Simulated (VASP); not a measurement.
Set up this calculation in VASP 6.6.1, as the native input.

```yaml
Task: relaxation of the atoms
Functional: PBE
Potentials_or_basis: VASP PAW PBE potentials, release 64 (Ge_d, Cu)
Cutoff: 520 eV
k_mesh: 7 × 7 × 1
Occupations: gaussian, width 0.1 eV
Spin: no spin polarisation
Dipole_correction: yes
Atoms_held_fixed_from_0: "[0, 1, 2, 3]"
Further_INCAR_settings: ALGO = Fast; EDIFF = 1e-06; IBRION = 2; EDIFFG = -0.025; NSW = 36
Atoms_held_along_some_axes_from_0: atom 4 along a and b
```

The structure of CuGe4 lies in POSCAR:

```
CuGe4
1.0
    4.0740542205      0.0000000000      0.0000000000
    0.0000000000      4.0740542205      0.0000000000
    0.0000000000      0.0000000000     19.8557568590
Ge Cu
4 1
Selective dynamics
Direct
    0.0000000000      0.5000000000      0.2014529100  F F F
    0.0000000000      0.0000000000      0.2739958855  F F F
    0.5000000000      0.0000000000      0.3493666156  F F F
    0.5000000000      0.5000000000      0.4208228837  F F F
    0.8750000000      0.5000000000      0.5060806977  F F T
```

One way to write it, as run:

INCAR

```
SYSTEM = CuGe4
ALGO     = Fast           ! electronic algorithm
DIPOL    = 0.5 0.5 0.350
EDIFF    = 1E-6           ! SCF threshold, eV
EDIFFG   = -0.025         ! ionic threshold
ENCUT    = 520            ! plane-wave cutoff, eV
GGA      = PE             ! functional
IBRION   = 2              ! ionic algorithm
IDIPOL   = 3            
ISIF     = 2              ! what is computed and relaxed
ISMEAR   = 0              ! smearing method
KPAR     = 4            
LASPH    = .TRUE.         ! aspherical terms in the spheres
LCHARG   = .FALSE.        ! write CHGCAR
LDIPOL   = .TRUE.       
LREAL    = .FALSE.        ! projectors in reciprocal space
LWAVE    = .FALSE.        ! write WAVECAR
NELM     = 100            ! most SCF steps
NSW      = 36             ! ionic steps
PREC     = Accurate       ! precision mode
SIGMA    = 0.1            ! smearing width, eV
```

KPOINTS

```
k-points
0
G
  7 7 1
  0 0 0
```

Potentials or basis: VASP PAW PBE potentials, release 64 (Ge_d, Cu).

Launch:

```console
$ cat potpaw_PBE.64/Ge_d/POTCAR potpaw_PBE.64/Cu/POTCAR > POTCAR
$ mpirun -np 4 vasp_std > vasp.out
```

Results of the run:

The energy gained by relaxing is 4.2 meV/atom, the ionic steps are 4 and the band gap on the k mesh is zero (an odd number of electrons rules out a gap without spin polarisation).

Caveat: an odd number of electrons without spin polarisation forces a metal; a magnetic or distorted state may lie lower.

Run time: 5.4 min on 4 MPI ranks on Oxide Virtual Turin-like Processor (shared host), peak memory 0.46 GiB a rank.
